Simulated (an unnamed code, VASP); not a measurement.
# Two plane-wave programs on TiB2

File INCAR:

```
SYSTEM = TiB2
ALGO     = Fast           ! electronic algorithm
EDIFF    = 1E-7           ! SCF threshold, eV
EDIFFG   = -0.001         ! ionic threshold
ENCUT    = 600            ! plane-wave cutoff, eV
GGA      = PE             ! functional
IBRION   = 2              ! ionic algorithm
ISIF     = 3              ! what is computed and relaxed
ISMEAR   = 0              ! smearing method
LASPH    = .TRUE.         ! aspherical terms in the spheres
LCHARG   = .FALSE.        ! write CHGCAR
LREAL    = .FALSE.        ! projectors in reciprocal space
LWAVE    = .FALSE.        ! write WAVECAR
NELM     = 60             ! most SCF steps
NSW      = 80             ! ionic steps
PREC     = Accurate       ! precision mode
SIGMA    = 0.1            ! smearing width, eV
```

KPOINTS

```
k-points
0
G
  16 16 14
  0 0 0
```

The input POSCAR:

```
TiB2
1.0
    3.0292000000      0.0000000000      0.0000000000
   -1.5146000000      2.6233641531      0.0000000000
    0.0000000000      0.0000000000      3.2284000000
Ti B
1 2
Direct
    0.0000000000      0.0000000000      0.0000000000
    0.3333333333      0.6666666667      0.5000000000
    0.6666666667      0.3333333333      0.5000000000
```

Input for the unnamed code:

```yaml
crystal:
  lattice:
    - [3.0292, 0.0, 0.0]
    - [-1.5146, 2.6233641531, 0.0]
    - [0.0, 0.0, 3.2284]
  atoms:
    - { symbol: Ti, position: [0.0, 0.0, 0.0] }
    - { symbol: B, position: [0.3333333333, 0.6666666667, 0.5] }
    - { symbol: B, position: [0.6666666667, 0.3333333333, 0.5] }
scf:
  occupations: { method: gaussian, width: 0.1 }
output:
  forces: true
  stress: true
  eigenvalues: true
  write_density: true
  write_potential: true
  elf: true
  volumetric_format: npy
hamiltonian:
  xc: pbe
relax:
  f_tol: 0.001
  max_steps: 60
  cell: { stress_tol: 0.03 }
kpoints:
  mp_grid: { grid: [16, 16, 14] }
```

Alike in both runs: task relaxation of cell and atoms; functional PBE; k mesh 16 × 16 × 14; occupations gaussian, width 0.1 eV; no spin polarisation.

|  | VASP | unnamed code |
| --- | --- | --- |
| version | VASP 6.6.1 | unnamed code |
| potentials or method | VASP PAW PBE potentials, release 64 (Ti_sv, B) | scalar-relativistic, plane waves, PAW |
| plane-wave cutoff (eV) | 600 | 420 |
| valence electrons in the cell | 18 | 18 |

The unnamed code gave:

```
gap on the k mesh at the Fermi level, each at its own relaxed structure (eV)  : none
relaxed volume (Å³/atom)                                                      : 8.56
relaxed length of the cell vector where the two differ most in proportion (Å) : 3.224
```

Task: What did VASP give for the same quantities?

Result: gap on the k mesh at the Fermi level, each at its own relaxed structure (eV): none; relaxed volume (Å³/atom): 8.56; relaxed length of the cell vector where the two differ most in proportion (Å): 3.225.

A gap of «none» marks a metal or a gap that the smearing closes.

Cost of the runs:

|  | unnamed code | VASP |
| --- | --- | --- |
| wall time | 7.4 s | not given |
| run on | 8 threads | 1 core |
| processor | Arm Neoverse N1 | virtual AMD Turin |
| launch command | `dft run input.yaml --threads 8 --pin off --max-ram 10240MiB --backend cpu --events-out ev --progress --plain --runs-dir out` | `mpirun -np 1 vasp_std > vasp.out` |

Each time is that of a single run on a shared host, so it is rough. The unnamed code's time covers its whole relaxation, of 5 steps. The unnamed code was a development build.
